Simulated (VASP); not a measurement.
A run of VASP 6.6.1 is set up as follows.

File INCAR:

```
  PREC = Accurate
  ENCUT = 520
  EDIFF = 1E-8
  ISMEAR = 0
  SIGMA = 0.15
  LREAL = F
  LASPH = T
  NELM = 100
  ALGO = Normal
  ISIF = 2
  LWAVE = F
  LCHARG = T
  GGA = PS
  NBANDS = 36
  IBRION = 8
  NSW = 1
  KPAR = 4
```

Contents of KPOINTS:

```
Automatic mesh
0
Gamma
  12 12 16
```

Contents of POSCAR:

```
TiO
1.0
    4.9584399690      0.0000000000      0.0000000000
   -2.4792199845      4.2941349763      0.0000000000
    0.0000000000      0.0000000000      2.8359676508
Ti O
3 3
Direct
    0.6666666667      0.3333333333      0.5000000000
    0.3333333333      0.6666666667      0.5000000000
    0.0000000000      0.0000000000      0.0000000000
    0.6052948636      0.6052948636      0.0000000000
    0.3947051364      0.0000000000      0.0000000000
    0.0000000000      0.3947051364      0.0000000000
```

Potentials or basis: VASP PAW PBE potentials, release 64 (Ti_sv, O).

Run with:

```sh
$ cat potpaw_PBE.64/Ti_sv/POTCAR potpaw_PBE.64/O/POTCAR > POTCAR
$ mpirun -np 4 vasp_std > vasp.out
```

Task: What does it give for the highest phonon frequency at Γ, LO-TO splitting left out?

Result: 594 cm⁻¹.

Phonon frequencies in cm⁻¹ (negative: imaginary):
```
              q point                                                        frequencies
(0.000, 0.000, 0.000)  0 0 0 253 293 293 345 367 367 469 469 498 498 513 575 580 594 594
```

Time and hardware: the PBEsol phonon run behind this took 65 min of wall time on 4 MPI ranks of Intel Xeon Platinum 8488C (Sapphire Rapids). The host was shared with other jobs.
